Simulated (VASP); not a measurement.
A run of VASP 6.6.1 is set up as follows.

Contents of INCAR:

```
PREC = Accurate ; ENCUT = 600
EDIFF = 1E-6 ; ISMEAR = -1
SIGMA = 0.05 ; LREAL = F
LASPH = T ; NELM = 120
ALGO = Normal ; ISIF = 2
LWAVE = F ; LCHARG = F
GGA = RP ; IVDW = 12
NBANDS = 35 ; GGA_COMPAT = F
```

KPOINTS

```
Automatic mesh
0
Gamma
  6 6 6
```

The input POSCAR:

```
Al2O3
1.0
    4.8042309751     -2.7028134020      0.0000000000
    4.8042309751      2.7028134020      0.0000000000
    0.0000000000      0.0000000000      4.8196228524
Al O
4 6
Direct
   -0.0015001654      0.3298289162      0.9296738669
    0.6701710838      1.0015001654      0.9296738669
    0.3298289162     -0.0015001654      0.4296738669
    1.0015001654      0.6701710838      0.4296738669
    0.2459139299      0.7540860701      0.5199653060
    0.0813581343      0.3385937352      0.5742134801
    0.6614062648      0.9186418657      0.5742134801
    0.3385937352      0.0813581343      0.0742134801
    0.9186418657      0.6614062648      0.0742134801
    0.7540860701      0.2459139299      1.0199653060
```

Potentials or basis: VASP PAW PBE potentials, release 64 (Al, O).

The run is started by

```sh
$ cat potpaw_PBE.64/Al/POTCAR potpaw_PBE.64/O/POTCAR > POTCAR
$ mpirun -np 1 vasp_std > vasp.out
```

(1) Predict the pressure.

(2) Predict the dispersion energy per atom.

(3) Predict the band gap on the k mesh.

(4) Predict the largest force.

## Answers

(1) -0.7 GPa.

(2) -0.622 eV.

(3) 4.63 eV.

(4) 0.025 eV/Å.

Caveat: the PAW data sets were made with another functional, which shifts forces and pressure a little.

Time and hardware: the RPBE+D3(BJ) single point behind this (10 atoms in its input) took 3.9 min (wall time) on one MPI rank of virtual AMD Turin. The host was shared with other jobs, which can slow a run.
